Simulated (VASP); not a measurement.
# NdHf (P-6m2) in VASP: further runs

The runs below take NdHf through single point, with LDA, PBE.

All numbers are computed with VASP 6.6.1; they aren't measurements. Logs are shortened: lines on timing, memory, paths and dates and some standing lists are left out, and cuts for length are marked.

## (1) The cell of the first run

Symmetry: P-6m2, No. 187, hexagonal system. Conventional cell: a = 3.383 Å, b = 3.383 Å, c = 5.592 Å, α = 90.00°, β = 90.00°, γ = 120.00°. Hf (site symmetry -6m2) has 6 Hf at 3.38 Å and 6 Nd at 3.41 Å within 4.4 Å. Nd (site symmetry -6m2) has 6 Nd at 3.38 Å and 6 Hf at 3.41 Å within 4.4 Å.

## (2) Single point, LDA, collinear spin, ferromagnetic start

INCAR

```
PREC     = Accurate       # precision mode
ENCUT    = 600            # plane-wave cutoff, eV
EDIFF    = 1E-6           # SCF threshold, eV
ISMEAR   = -1             # smearing method
SIGMA    = 0.05           # smearing width, eV
LREAL    = False          # projectors in reciprocal space
LASPH    = True           # aspherical terms in the spheres
NELM     = 200            # most SCF steps
ALGO     = Normal         # electronic algorithm
ISIF     = 2              # what is computed and relaxed
LWAVE    = False          # write WAVECAR
LCHARG   = True           # write CHGCAR
ISPIN    = 2              # spin polarisation
MAGMOM   = 0 3            # initial moments
LORBIT   = 11             # projections on sites
LMAXMIX  = 6              # l up to which the mixer works
GGA      = CA             # functional
LELF     = True           # ELF
LVHAR    = True         
NBANDS   = 23             # bands
GGA_COMPAT= False
```

KPOINTS

```
Automatic mesh
0
Gamma
  5 5 3
```

POSCAR

```
NdHf
1.0
    3.3826779300      0.0000000000      0.0000000000
   -1.6913389650      2.9294850202      0.0000000000
    0.0000000000      0.0000000000      5.5923230000
Hf Nd
1 1
Direct
    0.0000000000      0.0000000000      0.5000000000
    0.6666666667      0.3333333333      0.0000000000
```

Potentials or basis: VASP PAW PBE potentials, release 64 (Hf_pv, Nd).

Launch:

```bash
$ cat potpaw_PBE.64/Hf_pv/POTCAR potpaw_PBE.64/Nd/POTCAR > POTCAR
$ mpirun -np 1 vasp_std > vasp.out
```

OUTCAR:

```text
PREC = Accurate
   ENCUT = 600
   EDIFF = 1E-6
   ISMEAR = -1
   LREAL = False
   LASPH = True
   NELM = 200
   ISIF = 2
   ISPIN = 2
   LORBIT = 11
   GGA = CA

 ion  position               nearest neighbor table
   1  0.000  0.000  0.500-   2 3.41   2 3.41   2 3.41   2 3.41   2 3.41   2 3.41
   2  0.667  0.333  0.000-   1 3.41   1 3.41   1 3.41   1 3.41   1 3.41   1 3.41

  LATTYP: Found a hexagonal cell.
 ALAT       =     3.3826779300
 C/A-ratio  =     1.6532236044

  Lattice vectors:

 A1 = (   3.3826779300,   0.0000000000,   0.0000000000)
 A2 = (  -1.6913389650,   2.9294850202,   0.0000000000)
 A3 = (   0.0000000000,   0.0000000000,   5.5923230000)

Analysis of symmetry for initial positions (statically):
=====================================================================
 Subroutine PRICEL returns:
 Original cell was already a primitive cell.

 Routine SETGRP: Setting up the symmetry group for a
 hexagonal supercell.

 Subroutine GETGRP returns: Found 12 space group operations
 (whereof 12 operations were pure point group operations)
 out of a pool of 24 trial point group operations.

The static configuration has the point symmetry D_3h.

Analysis of symmetry for dynamics (positions and initial velocities):
=====================================================================
 Subroutine PRICEL returns:
 Original cell was already a primitive cell.

 Routine SETGRP: Setting up the symmetry group for a
 hexagonal supercell.

 Subroutine GETGRP returns: Found 12 space group operations
 (whereof 12 operations were pure point group operations)
 out of a pool of 24 trial point group operations.

The dynamic configuration has the point symmetry D_3h.

Analysis of structural, dynamic, and magnetic symmetry:
=====================================================================
 Subroutine PRICEL returns:
 Original cell was already a primitive cell.

 Routine SETGRP: Setting up the symmetry group for a
 hexagonal supercell.

 Subroutine GETGRP returns: Found 12 space group operations
 (whereof 12 operations were pure point group operations)
 out of a pool of 24 trial point group operations.

The overall configuration has the point symmetry D_3h.

 Subroutine INISYM returns: Found 12 space group operations
 (whereof 12 operations are pure point group operations),
 and found     1 'primitive' translations

----------------------------------------------------------------------------------------

                                     Primitive cell

  volume of cell :      55.4171

  direct lattice vectors                    reciprocal lattice vectors
     3.382677930  0.000000000  0.000000000     0.295623769  0.170678463  0.000000000
    -1.691338965  2.929485020  0.000000000     0.000000000  0.341356926  0.000000000
     0.000000000  0.000000000  5.592323000     0.000000000  0.000000000  0.178816567

  length of vectors
     3.382677930  3.382677930  5.592323000     0.341356926  0.341356926  0.178816567

  position of ions in fractional coordinates (direct lattice)
     0.000000000  0.000000000  0.500000000
     0.666666667  0.333333333  0.000000000

  ion indices of the primitive-cell ions
   primitive index   ion index
                 1           1
                 2           2

----------------------------------------------------------------------------------------

 KPOINTS: Automatic mesh

Automatic generation of k-mesh.
 Grid dimensions read from file:
 generate k-points for:    5    5    3

 Generating k-lattice:

  Cartesian coordinates                     Fractional coordinates (reciprocal lattice)
     0.059124754  0.034135693  0.000000000     0.200000000  0.000000000  0.000000000
     0.000000000  0.068271385  0.000000000     0.000000000  0.200000000  0.000000000
     0.000000000  0.000000000  0.059605522     0.000000000  0.000000000  0.333333333

  Length of vectors
     0.068271385  0.068271385  0.059605522

  Shift w.r.t. Gamma in fractional coordinates (k-lattice)
     0.000000000  0.000000000  0.000000000

 Subroutine IBZKPT returns following result:
 ===========================================

 Found     10 irreducible k-points:

 Following reciprocal coordinates:
            Coordinates               Weight
  0.000000  0.000000  0.000000      1.000000
  0.200000  0.000000  0.000000      6.000000
  0.400000  0.000000  0.000000      6.000000
  0.200000  0.200000  0.000000      6.000000
  0.400000  0.200000  0.000000      6.000000
  0.000000  0.000000  0.333333      2.000000
  0.200000  0.000000  0.333333     12.000000
  0.400000  0.000000  0.333333     12.000000
  0.200000  0.200000  0.333333     12.000000
  0.400000  0.200000  0.333333     12.000000
   k-points           NKPTS =     10   k-points in BZ     NKDIM =     10   number of bands    NBANDS=     23
   number of dos      NEDOS =    301   number of ions     NIONS =      2
   total plane-waves  NPLWV =  37632
   dimension x,y,z NGX =    28 NGY =   28 NGZ =   48
   dimension x,y,z NGXF=    56 NGYF=   56 NGZF=   96
   ions per type =               1   1
   NGX,Y,Z   is equivalent  to a cutoff of  13.76, 13.76, 14.27 a.u.
   NGXF,Y,Z  is equivalent  to a cutoff of  27.52, 27.52, 28.54 a.u.
 SYSTEM =  unknown system
   PREC   = accura    normal or accurate (medium, high low for compatibility)
   ISTART =      0    job   : 0-new  1-cont  2-samecut
   ICHARG =      2    charge: 1-file 2-atom 10-const
   ISPIN  =      2    spin polarized calculation?
   LNONCOLLINEAR =      F non collinear calculations
   LSORBIT =      F    spin-orbit coupling
   LASPH  =      T    aspherical Exc in radial PAW
   ENCUT  =  600.0 eV  44.10 Ry    6.64 a.u.   6.76  6.76 11.17*2*pi/ulx,y,z
   NELM   =    200;   NELMIN=  2; NELMDL= -5     # of ELM steps
   EDIFF  = 0.1E-05   stopping-criterion for ELM
   LREAL  =      F    real-space projection
   EDIFFG = 0.1E-04   stopping-criterion for IOM
   NSW    =      0    number of steps for IOM
   IBRION =     -1    ionic relax: 0-MD 1-quasi-New 2-CG
   NFREE  =      0    steps in history (QN), initial steepest desc. (CG)
   ISIF   =      2    stress and relaxation
   ISYM   =      2    0-nonsym 1-usesym 2-fastsym
   POTIM  = 0.5000    time-step for ionic-motion
   TEBEG  =    0.0;   TEEND  =   0.0 temperature during run
   PSTRESS=    0.0 pullay stress
   NELECT =      24.0000    total number of electrons
   NUPDOWN=      -1.0000    fix difference up-down
   EMIN   =  10.00;   EMAX   =-10.00  energy-range for DOS
   EFERMI =   0.00;   METHOD = LEGACY
   ISMEAR =    -1;   SIGMA  =   0.05  broadening in eV -4-tet -1-fermi 0-gaus
   EFERMI_NEDOS =   21; number of points for ismear=-14 and -15
   IALGO  =     38    algorithm
   IMIX   =      4    mixing-type and parameters
     AMIX     =   0.40;   BMIX     =  1.00
     AMIX_MAG =   1.60;   BMIX_MAG =  1.00
  volume/ion in A,a.u.               =      27.71       186.99
  Fermi-wavevector in a.u.,A,eV,Ry     =   1.238598  2.340612 20.873052  1.534126
  Thomas-Fermi vector in A             =   2.373117
   LORBIT       =     11    0 simple, 1 ext, 2 COOP (PROOUT), +10 PAW based schemes
   GGA     = CA    functional components
   LHFCALC =     F    Hartree Fock is set to
   AEXX    =    0.0000 exact exchange contribution
   IVDW    =     0    specifies the selected vdW correction
   LEPSILON=     F    determine dielectric tensor
   LRPA    =     F    only Hartree local field effects (RPA)
 spin polarized calculation
  energy-cutoff  :      600.00
  volume of cell :       55.42
 maximum number of plane-waves:      1870
 NGX is ok and might be reduce to    28

 number of electron      24.0000002 magnetization       3.4643059

 Free energy of the ion-electron system (eV)
  ---------------------------------------------------
  ext. energy  EPLUGINS =         0.00000000
  ---------------------------------------------------
  free energy    TOTEN  =       -17.05027654 eV

  energy without entropy =      -16.94411618  energy(sigma->0) =      -16.99719636

 E-fermi :   4.3920     XC(G=0): -10.8408

 val. band max:        4.3919651875   @ k =   0.2000   0.0000   0.3333
 cond. band min:       4.3922986052   @ k =   0.2000   0.0000   0.0000
 fundamental gap:      0.0003334177
 Fermi energy:         4.3919918904

 spin component 1

 k-point     1 :       0.0000    0.0000    0.0000
  band No.  band energies     occupation
      1     -32.5165      1.00000
      2     -26.2605      1.00000
      3     -26.0091      1.00000
      4     -26.0091      1.00000
      5     -13.8246      1.00000
      6     -12.9698      1.00000
[... 15 lines left out ...]
     22       6.8315      0.00000
     23       7.3826      0.00000
[... 210 lines left out ...]
  band No.  band energies     occupation
      1     -32.2736      1.00000
      2     -26.2874      1.00000
      3     -26.2083      1.00000
      4     -26.1543      1.00000
      5     -14.4571      1.00000
      6     -13.7581      1.00000
[... 15 lines left out ...]
     22       8.1442      0.00000
     23       9.4043      0.00000
 Fermi energy:         4.3919918904

 spin component 2

 k-point     1 :       0.0000    0.0000    0.0000
  band No.  band energies     occupation
      1     -31.1109      1.00000
      2     -26.3055      1.00000
      3     -26.0603      1.00000
      4     -26.0603      1.00000
      5     -12.7670      1.00000
      6     -11.7938      1.00000
[... 15 lines left out ...]
     22       7.4724      0.00000
     23       7.5920      0.00000
[... 211 lines left out ...]
      1     -30.8478      1.00000
      2     -26.3397      1.00000
      3     -26.2538      1.00000
      4     -26.2061      1.00000
      5     -13.3812      1.00000
      6     -12.6370      1.00000
[... 15 lines left out ...]
     22       8.5730      0.00000
     23       9.4899      0.00000

------------------------ aborting loop because EDIFF is reached ----------------------------------------

  FORCE on cell =-STRESS in cart. coord.  units (eV):
  Direction    XX          YY          ZZ          XY          YZ          ZX
  --------------------------------------------------------------------------------------
  -------------------------------------------------------------------------------------
  Total       -3.5584701     -3.5584701     -3.1676884      0.0000000      0.0000000      0.0000000
  in kB     -102.8797070   -102.8797070    -91.5817343      0.0000000      0.0000000      0.0000000
  external PRESSURE =     -99.1137161 kB  Pullay stress =       0.0000000 kB

 VOLUME and BASIS-vectors are now :
 -----------------------------------------------------------------------------
  energy-cutoff  :      600.00
  volume of cell :       55.42
      direct lattice vectors                 reciprocal lattice vectors
     3.382677930  0.000000000  0.000000000     0.295623769  0.170678463  0.000000000
    -1.691338965  2.929485020  0.000000000     0.000000000  0.341356926  0.000000000
     0.000000000  0.000000000  5.592323000     0.000000000  0.000000000  0.178816567

 POSITION                                       TOTAL-FORCE (eV/Angst)
 -----------------------------------------------------------------------------------
      0.00000      0.00000      2.79616         0.000000     -0.000000      0.000000
      1.69134      0.97650      0.00000        -0.000000      0.000000      0.000000
 -----------------------------------------------------------------------------------
    total drift:                               -0.000000      0.000000      0.000000

  FREE ENERGIE OF THE ION-ELECTRON SYSTEM (eV)
  ---------------------------------------------------
  free  energy   TOTEN  =       -17.0502765436 eV

  energy  without entropy=      -16.9441161837  energy(sigma->0) =      -16.99719636

 total charge

# of ion       s       p       d       f       tot
--------------------------------------------------
    1        0.387   6.259   1.454   0.000   8.100
    2        2.016   5.304   0.645   3.230  11.195
--------------------------------------------------
tot          2.403  11.563   2.098   3.230  19.295

 magnetization (x)

# of ion       s       p       d       f       tot
--------------------------------------------------
    1       -0.005   0.012  -0.101   0.000  -0.094
    2        0.003  -0.096   0.119   3.109   3.135
--------------------------------------------------
tot         -0.002  -0.084   0.018   3.109   3.040
```

Run time: 61 s. Hardware: 1 thread of Intel Xeon 8259CL, shared host; peak memory 0.2 GiB.

What came out:

```yaml
Free_energy: -17.0503 eV
Pressure: -9.9 GPa
Net_moment: 3.46 μB per cell
Site_moments: Hf -0.09; Nd +3.13 μB
Valence_electrons_inside_the_program's_atomic_spheres: Hf 8.10; Nd 11.20
```

Levels at points of the mesh, in eV from the Fermi level:
Spin up:
```
           k point  band 9  band 10  band 11  band 12  band 13  band 14  band 15  band 16  band 17  band 18
(0.00, 0.00, 0.00)   -2.21    -0.34    -0.09    -0.03    -0.03     0.04     0.04     0.27     1.44     1.54
```
Spin down:
| k point | band 7 | band 8 | band 9 | band 10 | band 11 | band 12 | band 13 | band 14 |
| --- | --- | --- | --- | --- | --- | --- | --- | --- |
| (0.00, 0.00, 0.00) | -16.19 | -5.38 | -1.83 | 1.28 | 1.32 | 1.32 | 1.52 | 1.78 |

Caveat: the k points lie up to 0.43 Å⁻¹ apart; the magnetic or orbital state may not be the lowest; the PAW data sets were made with another functional, which shifts forces and pressure a little; spin-orbit coupling is left out, which moves the levels of the heavy elements; semilocal functionals describe open f shells poorly, which spoils levels, moments and volumes. The state reached can hang on the start; a lower one may exist.

## (3) Single point, PBE, collinear spin, ferromagnetic start

INCAR

```
SYSTEM = NdHf
PREC = Accurate ; ENCUT = 600
EDIFF = 1E-6 ; ISMEAR = -1
SIGMA = 0.05 ; LREAL = .False.
LASPH = .True. ; NELM = 200
ALGO = Normal ; ISIF = 2
LWAVE = .False. ; LCHARG = .True.
ISPIN = 2 ; MAGMOM = 0 3
LORBIT = 11 ; LMAXMIX = 6
GGA = PE ; LELF = .True.
LVHAR = .True. ; NBANDS = 23
GGA_COMPAT = .False.
```

KPOINTS

```
Automatic mesh
0
Gamma
  5 5 3
  0 0 0
```

POSCAR is that of step 2.

Potentials or basis: VASP PAW PBE potentials, release 64 (Hf_pv, Nd).

Launch:

```bash
$ cat potpaw_PBE.64/Hf_pv/POTCAR potpaw_PBE.64/Nd/POTCAR > POTCAR
$ mpirun -np 1 vasp_std > vasp.out
```

OUTCAR:

```text
SYSTEM = NdHf
   PREC = Accurate
   ENCUT = 600
   EDIFF = 1E-6
   ISMEAR = -1
   LREAL = .False.
   LASPH = .True.
   NELM = 200
   ISIF = 2
   ISPIN = 2
   LORBIT = 11
   GGA = PE

 ion  position               nearest neighbor table
   1  0.000  0.000  0.500-   2 3.41   2 3.41   2 3.41   2 3.41   2 3.41   2 3.41
   2  0.667  0.333  0.000-   1 3.41   1 3.41   1 3.41   1 3.41   1 3.41   1 3.41

  LATTYP: Found a hexagonal cell.
 ALAT       =     3.3826779300
 C/A-ratio  =     1.6532236044

  Lattice vectors:

 A1 = (   3.3826779300,   0.0000000000,   0.0000000000)
 A2 = (  -1.6913389650,   2.9294850202,   0.0000000000)
 A3 = (   0.0000000000,   0.0000000000,   5.5923230000)

Analysis of symmetry for initial positions (statically):
=====================================================================
[... 446 lines left out ...]
      2     -26.1743      1.00000
      3     -25.9185      1.00000
      4     -25.9185      1.00000
      5     -12.4546      1.00000
      6     -11.5545      1.00000
[... 249 lines left out ...]
     22       9.0486      0.00000
     23       9.8874      0.00000

------------------------ aborting loop because EDIFF is reached ----------------------------------------

  FORCE on cell =-STRESS in cart. coord.  units (eV):
  Direction    XX          YY          ZZ          XY          YZ          ZX
  --------------------------------------------------------------------------------------
  -------------------------------------------------------------------------------------
  Total       -1.0504399     -1.0504399     -1.1549374      0.0000000      0.0000000      0.0000000
  in kB      -30.3694985    -30.3694985    -33.3906491      0.0000000      0.0000000      0.0000000
  external PRESSURE =     -31.3765487 kB  Pullay stress =       0.0000000 kB

 VOLUME and BASIS-vectors are now :
 -----------------------------------------------------------------------------
  energy-cutoff  :      600.00
  volume of cell :       55.42
      direct lattice vectors                 reciprocal lattice vectors
     3.382677930  0.000000000  0.000000000     0.295623769  0.170678463  0.000000000
    -1.691338965  2.929485020  0.000000000     0.000000000  0.341356926  0.000000000
     0.000000000  0.000000000  5.592323000     0.000000000  0.000000000  0.178816567

 POSITION                                       TOTAL-FORCE (eV/Angst)
 -----------------------------------------------------------------------------------
      0.00000      0.00000      2.79616        -0.000000      0.000000      0.000000
      1.69134      0.97650      0.00000         0.000000      0.000000      0.000000
 -----------------------------------------------------------------------------------
    total drift:                               -0.000000      0.000000      0.000000

  FREE ENERGIE OF THE ION-ELECTRON SYSTEM (eV)
  ---------------------------------------------------
  free  energy   TOTEN  =       -15.9634399528 eV

  energy  without entropy=      -15.9159273446  energy(sigma->0) =      -15.93968365

 total charge

# of ion       s       p       d       f       tot
--------------------------------------------------
    1        0.389   6.252   1.428   0.000   8.069
    2        2.026   5.336   0.649   3.228  11.239
--------------------------------------------------
tot          2.414  11.589   2.077   3.228  19.308

 magnetization (x)

# of ion       s       p       d       f       tot
--------------------------------------------------
    1       -0.004   0.012  -0.044   0.000  -0.036
    2       -0.003  -0.096   0.170   3.129   3.200
--------------------------------------------------
tot         -0.007  -0.084   0.126   3.129   3.164
```

Wall time 91 s (1 thread of Intel Xeon 8259CL, shared host); peak memory 0.24 GiB.

Results:

| Quantity | Value |
| --- | --- |
| Free energy | -15.9634 eV |
| Pressure | -3.1 GPa |
| Net moment | 3.70 μB per cell |
| Site moments | Hf -0.04; Nd +3.20 μB |
| Valence electrons inside the program's atomic spheres | Hf 8.07; Nd 11.24 |

Stress tensor (GPa, compression positive):
```
-3.04  0.00  0.00
 0.00 -3.04  0.00
 0.00  0.00 -3.34
```

Caveat: the k points lie up to 0.43 Å⁻¹ apart; the magnetic or orbital state may not be the lowest; spin-orbit coupling is left out, which moves the levels of the heavy elements; semilocal functionals describe open f shells poorly, which spoils levels, moments and volumes. The state reached can hang on the start; a lower one may exist.
